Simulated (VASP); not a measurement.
KIr4, 5 atoms in the cell. The structure is monoclinic, space group C2/m (No. 12). The conventional cell has a = 4.794 Å, b = 2.783 Å, c = 12.431 Å, α = 90.00°, β = 95.14°, γ = 90.00°. Within 3.7 Å of K (site symmetry 2/m) lie 6 K at 2.77 to 2.78 Å and 6 Ir at 3.27 to 3.43 Å. Within 3.6 Å of Ir (site symmetry m) lie 9 Ir at 2.70 to 2.78 Å and 3 K at 3.27 to 3.43 Å. Ir (site symmetry m) has 12 Ir at 2.70 to 2.78 Å within 3.6 Å. The cell was generated, and may not be a known phase.

```yaml
Program: VASP 6.6.1
Task: single point
Functional: PBE
Potentials_or_basis: VASP PAW PBE potentials, release 64 (K_sv, Ir)
Cutoff: 500 eV
k_mesh: 6 × 6 × 2
Occupations: gaussian, width 0.2 eV
Spin: no spin polarisation
Dipole_correction: no
Further_INCAR_settings: ALGO = Normal; EDIFF = 1e-06; NBANDS = 30
```

Potentials or basis: VASP PAW PBE potentials, release 64 (K_sv, Ir).

Command:

```console
$ cat potpaw_PBE.64/K_sv/POTCAR potpaw_PBE.64/Ir/POTCAR > POTCAR
$ mpirun -np 1 vasp_std > vasp.out
```

Hardware: 1 thread of Intel Xeon 8481C, with other jobs on the host.

Q: Estimate the wall time of this run.

A: It took 2.6 min on 1 thread of Intel Xeon 8481C (shared host), peak memory 0.22 GiB. Counts: scf iterations 16, k points 26.
